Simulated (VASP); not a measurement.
# LiF (Fm-3m) in VASP: notebook

LiF is run at these levels: PBEsol; tasks: elastic constants.

Program: VASP 6.6.1. These are calculated values, not measurements. Logs are shortened: lines on timing, memory, paths and dates and some standing lists are left out, and cuts for length are marked.

**1. The cell of the first run**

Symmetry: Fm-3m, No. 225, cubic system. Conventional cell: a = 4.008 Å, b = 4.008 Å, c = 4.008 Å, α = 90.00°, β = 90.00°, γ = 90.00°. Li (site symmetry m-3m) has 6 F at 2.00 Å within 2.7 Å. F (site symmetry m-3m) has 6 Li at 2.00 Å within 2.7 Å.

**2. Elastic constants, PBEsol**

Input file INCAR:

```
PREC = Accurate
ENCUT = 600
EDIFF = 1E-8
ISMEAR = 0
SIGMA = 0.01
LREAL = False
LASPH = True
NELM = 100
ALGO = Normal
ISIF = 3
LWAVE = False
LCHARG = False
GGA = PS
IBRION = 6
NFREE = 2
POTIM = 0.015
NSW = 1
```

Input file KPOINTS:

```
Automatic mesh
0
Gamma
  10 10 10
```

Input file POSCAR:

```
LiF
1.0
    0.0000000000      2.0039662077      2.0039662077
    2.0039662077      0.0000000000      2.0039662077
    2.0039662077      2.0039662077      0.0000000000
Li F
1 1
Direct
    0.0000000000      0.0000000000      0.0000000000
    0.5000000000      0.5000000000      0.5000000000
```

Potentials or basis: VASP PAW PBE potentials, release 64 (Li_sv, F).

Started as:

```sh
cat potpaw_PBE.64/Li_sv/POTCAR potpaw_PBE.64/F/POTCAR > POTCAR
mpirun -np 1 vasp_std > vasp.out
```

OUTCAR:

```text
PREC = Accurate
   ENCUT = 600
   EDIFF = 1E-8
   ISMEAR = 0
   LREAL = False
   LASPH = True
   NELM = 100
   ISIF = 3
   GGA = PS
   IBRION = 6
   NFREE = 2
   POTIM = 0.015
   NSW = 1

 ion  position               nearest neighbor table
   1  0.000  0.000  0.000-   2 2.00   2 2.00   2 2.00   2 2.00   2 2.00   2 2.00
   2  0.500  0.500  0.500-   1 2.00   1 2.00   1 2.00   1 2.00   1 2.00   1 2.00

  LATTYP: Found a face centered cubic cell.
 ALAT       =     4.0079324154

  Lattice vectors:

 A1 = (   0.0000000000,   2.0039662077,   2.0039662077)
 A2 = (   2.0039662077,   0.0000000000,   2.0039662077)
 A3 = (   2.0039662077,   2.0039662077,   0.0000000000)

Analysis of symmetry for initial positions (statically):
=====================================================================
 Subroutine PRICEL returns:
 Original cell was already a primitive cell.

 Routine SETGRP: Setting up the symmetry group for a
 face centered cubic supercell.

 Subroutine GETGRP returns: Found 48 space group operations
 (whereof 48 operations were pure point group operations)
 out of a pool of 48 trial point group operations.

The static configuration has the point symmetry O_h .

Analysis of symmetry for dynamics (positions and initial velocities):
=====================================================================
 Subroutine PRICEL returns:
 Original cell was already a primitive cell.

 Routine SETGRP: Setting up the symmetry group for a
 face centered cubic supercell.

 Subroutine GETGRP returns: Found 48 space group operations
 (whereof 48 operations were pure point group operations)
 out of a pool of 48 trial point group operations.

The dynamic configuration has the point symmetry O_h .

 Subroutine INISYM returns: Found 48 space group operations
 (whereof 48 operations are pure point group operations),
 and found     1 'primitive' translations

----------------------------------------------------------------------------------------

                                     Primitive cell

  volume of cell :      16.0954

  direct lattice vectors                    reciprocal lattice vectors
     0.000000000  2.003966208  2.003966208    -0.249505205  0.249505205  0.249505205
     2.003966208  0.000000000  2.003966208     0.249505205 -0.249505205  0.249505205
     2.003966208  2.003966208  0.000000000     0.249505205  0.249505205 -0.249505205

  length of vectors
     2.834036189  2.834036189  2.834036189     0.432155692  0.432155692  0.432155692

  position of ions in fractional coordinates (direct lattice)
     0.000000000  0.000000000  0.000000000
     0.500000000  0.500000000  0.500000000

  ion indices of the primitive-cell ions
   primitive index   ion index
                 1           1
                 2           2

----------------------------------------------------------------------------------------

 KPOINTS: Automatic mesh

Automatic generation of k-mesh.
 Grid dimensions read from file:
 generate k-points for:   10   10   10

 Generating k-lattice:

  Cartesian coordinates                     Fractional coordinates (reciprocal lattice)
    -0.024950521  0.024950521  0.024950521     0.100000000  0.000000000  0.000000000
     0.024950521 -0.024950521  0.024950521     0.000000000  0.100000000  0.000000000
     0.024950521  0.024950521 -0.024950521     0.000000000  0.000000000  0.100000000

  Length of vectors
     0.043215569  0.043215569  0.043215569

  Shift w.r.t. Gamma in fractional coordinates (k-lattice)
     0.000000000  0.000000000  0.000000000

 Subroutine IBZKPT returns following result:
 ===========================================

 Found     47 irreducible k-points:

 Following reciprocal coordinates:
            Coordinates               Weight
[... 55 lines left out ...]
   NUPDOWN=      -1.0000    fix difference up-down
   EMIN   =  10.00;   EMAX   =-10.00  energy-range for DOS
   EFERMI =   0.00;   METHOD = LEGACY
   ISMEAR =     0;   SIGMA  =   0.01  broadening in eV -4-tet -1-fermi 0-gaus
   EFERMI_NEDOS =   21; number of points for ismear=-14 and -15
   IALGO  =     38    algorithm
   IMIX   =      4    mixing-type and parameters
     AMIX     =   0.40;   BMIX     =  1.00
     AMIX_MAG =   1.60;   BMIX_MAG =  1.00
  volume/ion in A,a.u.               =       8.05        54.31
  Fermi-wavevector in a.u.,A,eV,Ry     =   1.396929  2.639814 26.550566  1.951412
  Thomas-Fermi vector in A             =   2.520235
   LORBIT       =      0    0 simple, 1 ext, 2 COOP (PROOUT), +10 PAW based schemes
   GGA     = PS    functional components
   LHFCALC =     F    Hartree Fock is set to
   AEXX    =    0.0000 exact exchange contribution
   IVDW    =     0    specifies the selected vdW correction
   LEPSILON=     F    determine dielectric tensor
   LRPA    =     F    only Hartree local field effects (RPA)
 finite differences with symmetry
 non-spin polarized calculation
 Gauss-broadening in eV      SIGMA  =   0.01
  energy-cutoff  :      600.00
  volume of cell :       16.10
 maximum number of plane-waves:       548
   NGX = 11   NGY = 11   NGZ = 11

--------------------------------------- Ionic step        1  -------------------------------------------

 number of electron      10.0000000 magnetization

 number of electron       9.9999994 magnetization

 Free energy of the ion-electron system (eV)
  ---------------------------------------------------
  ext. energy  EPLUGINS =         0.00000000
  ---------------------------------------------------
  free energy    TOTEN  =        -9.85530298 eV

  energy without entropy =       -9.85530298  energy(sigma->0) =       -9.85530298

------------------------ aborting loop because EDIFF is reached ----------------------------------------

  FORCE on cell =-STRESS in cart. coord.  units (eV):
  Direction    XX          YY          ZZ          XY          YZ          ZX
  --------------------------------------------------------------------------------------
  -------------------------------------------------------------------------------------
  Total       -0.0526310     -0.0526310     -0.0526310      0.0000000      0.0000000      0.0000000
  in kB       -5.2390317     -5.2390317     -5.2390317      0.0000000      0.0000000      0.0000000
  external PRESSURE =      -5.2390317 kB  Pullay stress =       0.0000000 kB
[... 89 lines left out ...]
  FREE ENERGIE OF THE ION-ELECTRON SYSTEM (eV)
  ---------------------------------------------------
  free  energy   TOTEN  =        -9.8545627404 eV

  energy  without entropy=       -9.8545627404  energy(sigma->0) =       -9.85456274

[... ionic steps 4 to 14 ...]

--------------------------------------- Ionic step       15  -------------------------------------------

 number of electron       9.9999997 magnetization

------------------------ aborting loop because EDIFF is reached ----------------------------------------
[... 67 lines left out ...]
--------------------------------------- Ionic step       17  -------------------------------------------

 number of electron       9.9999995 magnetization

 Free energy of the ion-electron system (eV)
  ---------------------------------------------------
  ext. energy  EPLUGINS =         0.00000000
  ---------------------------------------------------
  free energy    TOTEN  =        -9.85509976 eV

  energy without entropy =       -9.85509976  energy(sigma->0) =       -9.85509976

 E-fermi :  -0.9744     XC(G=0): -10.2773

 val. band max:       -1.0202290127   @ k =   0.0000   0.0000   0.0000
 cond. band min:       8.0295082998   @ k =   0.0000   0.0000   0.0000
 fundamental gap:      9.0497373126
 Fermi energy:        -0.9743510568

 k-point     1 :       0.0000    0.0000    0.0000
  band No.  band energies     occupation
      1     -41.1921      2.00000
      2     -20.9259      2.00000
      3      -1.0206      2.00000
      4      -1.0202      2.00000
      5      -1.0202      2.00000
      6       8.0295      0.00000
      7      22.9650      0.00000
      8      22.9650      0.00000
      9      23.0022      0.00000
[... 265 lines left out ...]
 k-point    24 :       0.4000    0.3000    0.0000
  band No.  band energies     occupation
      1     -41.1222      2.00000
      2     -20.3731      2.00000
      3      -3.4291      2.00000
      4      -1.9268      2.00000
      5      -1.8101      2.00000
      6      12.0310      0.00000
      7      15.6073      0.00000
      8      17.5392      0.00000
      9      19.1517      0.00000

 [... further k-points ...]

------------------------ aborting loop because EDIFF is reached ----------------------------------------

  FORCE on cell =-STRESS in cart. coord.  units (eV):
  Direction    XX          YY          ZZ          XY          YZ          ZX
  --------------------------------------------------------------------------------------
  -------------------------------------------------------------------------------------
  Total       -0.0490911     -0.0528010     -0.0528010      0.0000000      0.0000000     -0.0000000
  in kB       -4.8866624     -5.2559515     -5.2559515      0.0000000      0.0000000     -0.0000000
  external PRESSURE =      -5.1328551 kB  Pullay stress =       0.0000000 kB
[... 17 lines left out ...]
  FREE ENERGIE OF THE ION-ELECTRON SYSTEM (eV)
  ---------------------------------------------------
  free  energy   TOTEN  =        -9.8550997554 eV

  energy  without entropy=       -9.8550997554  energy(sigma->0) =       -9.85509976

 INTERNAL STRAIN TENSORS FROM STRAINED CELLS
 ============================================

 INTERNAL STRAIN TENSOR FOR ION    1 for displacements in x,y,z  (eV/Angst):
          X           Y           Z          XY          YZ          ZX
  --------------------------------------------------------------------------------
  x     0.00000    -0.00000    -0.00000    -0.00000     0.00000     0.00000
  y    -0.00000     0.00000     0.00000     0.00000     0.00000     0.00000
  z     0.00000     0.00000    -0.00000     0.00000    -0.00000    -0.00000

 INTERNAL STRAIN TENSORS FROM DISPLACED ATOMS
 ============================================

 INTERNAL STRAIN TENSOR FOR ION    1 for displacements in x,y,z  (eV/Angst):
          X           Y           Z          XY          YZ          ZX
  --------------------------------------------------------------------------------
  x     0.00000     0.00000     0.00000     0.00000     0.00000     0.00000
  y     0.00000     0.00000     0.00000     0.00000     0.00000     0.00000
  z     0.00000     0.00000     0.00000     0.00000     0.00000     0.00000

 INTERNAL STRAIN TENSOR FOR ION    2 for displacements in x,y,z  (eV/Angst):
          X           Y           Z          XY          YZ          ZX
  --------------------------------------------------------------------------------
  x     0.00000     0.00000     0.00000     0.00000     0.00000     0.00000
  y     0.00000     0.00000     0.00000     0.00000     0.00000     0.00000
  z     0.00000     0.00000     0.00000     0.00000     0.00000     0.00000

 Eigenvectors and eigenvalues of the dynamical matrix
 ----------------------------------------------------

   1 f  =    9.292279 THz    58.385109 2PiTHz  309.957052 cm-1    38.429759 meV
             X         Y         Z           dx          dy          dz
      0.000000  0.000000  0.000000     0.000000    0.854762    0.000000
      2.003966  2.003966  2.003966     0.000000   -0.519021    0.000000
[... 21 lines left out ...]
   6 f/i=    0.001572 THz     0.009875 2PiTHz    0.052427 cm-1     0.006500 meV
             X         Y         Z           dx          dy          dz
      0.000000  0.000000  0.000000     0.000000    0.000000   -0.519021
      2.003966  2.003966  2.003966     0.000000    0.000000   -0.854762

--------------------------------------------------------------------------------------------------------

 ELASTIC MODULI CONTR FROM IONIC RELAXATION (kBar)
 Direction    XX          YY          ZZ          XY          YZ          ZX
 --------------------------------------------------------------------------------
 XX           0.0000      0.0000      0.0000      0.0000      0.0000      0.0000
 YY           0.0000      0.0000      0.0000      0.0000      0.0000      0.0000
 ZZ           0.0000      0.0000      0.0000      0.0000      0.0000      0.0000
 XY           0.0000      0.0000      0.0000      0.0000      0.0000      0.0000
 YZ           0.0000      0.0000      0.0000      0.0000      0.0000      0.0000
 ZX           0.0000      0.0000      0.0000      0.0000      0.0000      0.0000
 --------------------------------------------------------------------------------

 TOTAL ELASTIC MODULI (kBar)
 Direction    XX          YY          ZZ          XY          YZ          ZX
 --------------------------------------------------------------------------------
 XX        1271.5795    433.7025    433.7025      0.0000     -0.0000      0.0000
 YY         433.7025   1271.5795    433.7025      0.0000      0.0000      0.0000
 ZZ         433.7025    433.7025   1271.5795     -0.0000     -0.0000     -0.0000
 XY           0.0000      0.0000     -0.0000    610.2910      0.0000     -0.0000
 YZ          -0.0000      0.0000     -0.0000      0.0000    610.2910      0.0000
 ZX           0.0000      0.0000     -0.0000     -0.0000      0.0000    610.2910
 --------------------------------------------------------------------------------
```

It took 3.3 min on 1 thread of Intel Xeon Platinum 8259CL at 2.50GHz (Skylake/Cascade Lake), shared host; peak memory 0.21 GiB.

Results:

- Elastic constants C11, C12, C44: 127, 43, 61 GPa
- Voigt bulk modulus: 71 GPa
- Highest phonon frequency at Γ, LO-TO splitting left out: 310 cm⁻¹

Phonon frequencies in cm⁻¹ (negative: imaginary):
```csv
q point,frequencies
"(0.000, 0.000, 0.000)",0 0 0 310 310 310
```

Elastic tensor in Voigt notation (GPa, in the Cartesian axes of the cell as first typed):
```
127  43  43   0   0   0
 43 127  43   0   0   0
 43  43 127   0   0   0
  0   0   0  61   0   0
  0   0   0   0  61   0
  0   0   0   0   0  61
```

Clamped-ion elastic tensor (GPa):
```
127  43  43   0   0   0
 43 127  43   0   0   0
 43  43 127   0   0   0
  0   0   0  61   0   0
  0   0   0   0  61   0
  0   0   0   0   0  61
```

Note on the elastic constants: the cell is under a tension of 0.52 GPa (a pressure of −0.52 GPa), the mean of the first three numbers on the first "in kB" line of OUTCAR. By the convention of its IBRION = 6 tables, VASP leaves the pressure out of the nine constants of the upper-left block (C11, C12, …, C33). The slopes of stress against strain, which give the moduli and decide stability, include it. So 0.52 GPa was taken from those nine, and the others, such as C44, are unchanged. The table in the OUTCAR excerpt is as VASP printed it.

Caveat: the cutoff is under 1.25 times the usual one of these potentials, so pressure, stress and relaxed cells hold a basis-set (Pulay) error; the PAW data sets were made with another functional, which shifts forces and pressure a little.

**3. Elastic constants, PBEsol**

Input file INCAR:

```
SYSTEM = LiF
ALGO = Normal
EDIFF = 1E-8
ENCUT = 600
GGA = PS
IBRION = 6
ISIF = 3
ISMEAR = 0
LASPH = .True.
LCHARG = .True.
LREAL = .False.
LWAVE = .False.
NBANDS = 12
NELM = 100
NFREE = 2
NSW = 1
POTIM = 0.015
PREC = Accurate
SIGMA = 0.01
```

Input file KPOINTS:

```
k-points
0
Gamma
  10 10 10
  0 0 0
```

POSCAR is that of step 2.

Potentials or basis: VASP PAW PBE potentials, release 64 (Li_sv, F).

Started as:

```sh
cat potpaw_PBE.64/Li_sv/POTCAR potpaw_PBE.64/F/POTCAR > POTCAR
mpirun -np 1 vasp_std > vasp.out
```

Wall time 4.1 min (1 thread of Intel Xeon Platinum 8259CL at 2.50GHz (Skylake/Cascade Lake), shared host); peak memory 0.23 GiB.

Results (log left out):

```yaml
Elastic_constants_C11_C12_C44: 127, 43, 61 GPa
Voigt_bulk_modulus: 71 GPa
Highest_phonon_frequency_at_Γ_LO-TO_splitting_left_out: 310 cm⁻¹
```

Phonon frequencies in cm⁻¹ (negative: imaginary):
```csv
q point,frequencies
"(0.000, 0.000, 0.000)",0 0 0 310 310 310
```

Elastic tensor in Voigt notation (GPa, in the Cartesian axes of the cell as first typed):
```
127  43  43   0   0   0
 43 127  43   0   0   0
 43  43 127   0   0   0
  0   0   0  61   0   0
  0   0   0   0  61   0
  0   0   0   0   0  61
```

Clamped-ion elastic tensor (GPa):
```
127  43  43   0   0   0
 43 127  43   0   0   0
 43  43 127   0   0   0
  0   0   0  61   0   0
  0   0   0   0  61   0
  0   0   0   0   0  61
```

Caveat: the cutoff is under 1.25 times the usual one of these potentials, so pressure, stress and relaxed cells hold a basis-set (Pulay) error; the PAW data sets were made with another functional, which shifts forces and pressure a little.
